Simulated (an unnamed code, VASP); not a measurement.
SrAl2O2: VASP beside the unnamed code

File INCAR:

```
ALGO = Normal
EDIFF = 1E-7
EDIFFG = -0.01
ENCUT = 600
GGA = PE
IBRION = 2
ISIF = 3
ISMEAR = 0
LASPH = True
LCHARG = False
LREAL = False
LWAVE = False
NELM = 80
NSW = 100
PREC = Accurate
SIGMA = 0.1
```

Contents of KPOINTS:

```
k-points
0
Gamma
  12 12 6
```

The input POSCAR:

```
SrAl2O2
1.0
    3.0708876433      0.0000000000      0.0000000000
   -1.5354438217      2.6594667113      0.0000000000
    0.0000000000      0.0000000000      8.2728451208
Sr Al O
1 2 2
Direct
    0.0000000000      0.0000000000      0.0000000000
    0.3333333333      0.6666666667      0.6301259207
    0.6666666667      0.3333333333      0.3698740793
    0.3333333333      0.6666666667      0.2405586759
    0.6666666667      0.3333333333      0.7594413241
```

Input for the unnamed code:

```yaml
crystal:
  lattice:
    - [3.0708876433, 0.0, 0.0]
    - [-1.5354438217, 2.6594667113, 0.0]
    - [0.0, 0.0, 8.2728451208]
  atoms:
    - { symbol: Sr, position: [0.0, 0.0, 0.0] }
    - { symbol: Al, position: [0.3333333333, 0.6666666667, 0.6301259207] }
    - { symbol: Al, position: [0.6666666667, 0.3333333333, 0.3698740793] }
    - { symbol: O, position: [0.3333333333, 0.6666666667, 0.2405586759] }
    - { symbol: O, position: [0.6666666667, 0.3333333333, 0.7594413241] }
basis:
  ecutwfc: 420
kpoints:
  mp_grid: { grid: [12, 12, 6] }
hamiltonian:
  xc: pbe
scf:
  occupations: { method: gaussian, width: 0.1 }
output:
  forces: true
  stress: true
  eigenvalues: true
relax:
  adjacent_minimum: "off"
  f_tol: 0.01
  max_steps: 80
  cell: { stress_tol: 0.05 }
```

Change from the starting cell: species swapped into the MgZn2Sb2 type (P-3m1, No. 164).

Alike in both runs: task relaxation of cell and atoms; functional PBE; k mesh 12 × 12 × 6; occupations gaussian, width 0.1 eV; no spin polarisation.

|  | VASP | unnamed code |
| --- | --- | --- |
| version | VASP 6.6.1 | unnamed code |
| potentials or method | VASP PAW PBE potentials, release 64 (Sr_sv, Al, O) | scalar-relativistic, plane waves, PAW |
| plane-wave cutoff (eV) | 600 | 420 |
| valence electrons in the cell | 28 | 28 |

|  | VASP | unnamed code | unnamed code less VASP |
| --- | --- | --- | --- |
| gap on the k mesh at the Fermi level, each at its own relaxed structure (eV) | none | none | - |
| relaxed volume (Å³/atom) | 13.48 | 13.46 | -0.022 |
| relaxed length of the cell vector where the two differ most in proportion (Å) | 8.346 | 8.336 | -0.0102 |

A gap of «none» marks a metal or a gap that the smearing closes.

Time and hardware:

|  | VASP | unnamed code |
| --- | --- | --- |
| wall time | not given | 70 s |
| run on | 1 core | 1 thread |
| processor | Intel Xeon 8259CL | Intel Xeon at 2.7 GHz |
| launch command | `mpirun -np 1 vasp_std > vasp.out` | `dft run input.yaml --threads 1 --pin off --max-ram 2560MiB --backend cpu --events-out ev --progress --plain --runs-dir out` |

Each time is that of a single run on a host shared with other jobs, which can slow it. The unnamed code's time covers its whole relaxation, of 8 steps. The unnamed code was a development build. These times show the scale of the cost.
